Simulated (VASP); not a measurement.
A run of VASP 6.6.1 is set up as follows.

The input INCAR:

```
SYSTEM = SnTe
PREC = Accurate
ENCUT = 500
EDIFF = 1E-6
ISMEAR = 1
SIGMA = 0.15
LREAL = .FALSE.
LASPH = .TRUE.
NELM = 200
ALGO = Normal
ISIF = 2
LWAVE = .FALSE.
LCHARG = .FALSE.
MAGMOM = 0 0 0 0 0 0
LORBIT = 11
LSORBIT = .TRUE.
GGA_COMPAT = .FALSE.
LORBMOM = .TRUE.
GGA = PE
NBANDS = 32
```

KPOINTS

```
Automatic mesh
0
G
  6 6 6
  0 0 0
```

POSCAR

```
SnTe
1.0
    0.0000000000      3.1565012282      3.1565012282
    3.1565012282      0.0000000000      3.1565012282
    3.1565012282      3.1565012282      0.0000000000
Sn Te
1 1
Direct
    0.5000000000      0.5000000000      0.5000000000
    0.0000000000      0.0000000000      0.0000000000
```

Potentials or basis: VASP PAW PBE potentials, release 64 (Sn_d, Te).

The run is started by

```sh
$ cat potpaw_PBE.64/Sn_d/POTCAR potpaw_PBE.64/Te/POTCAR > POTCAR
$ mpirun -np 1 vasp_ncl > vasp.out
```

Q: What does it give for the net moment?

A: 0.00 μB per cell.

Q: What does it give for the pressure?

A: 2.0 GPa.

Moments on the atoms (μB; x, y, z):
```
Sn  0.00 0.00 0.00
Te  0.00 0.00 0.00
```

Timing: the PBE single point with spin-orbit coupling behind this (2 atoms in its input) took 1.8 min (wall time) on one MPI rank of Intel Xeon 8481C. The host was shared, so the time is rough.
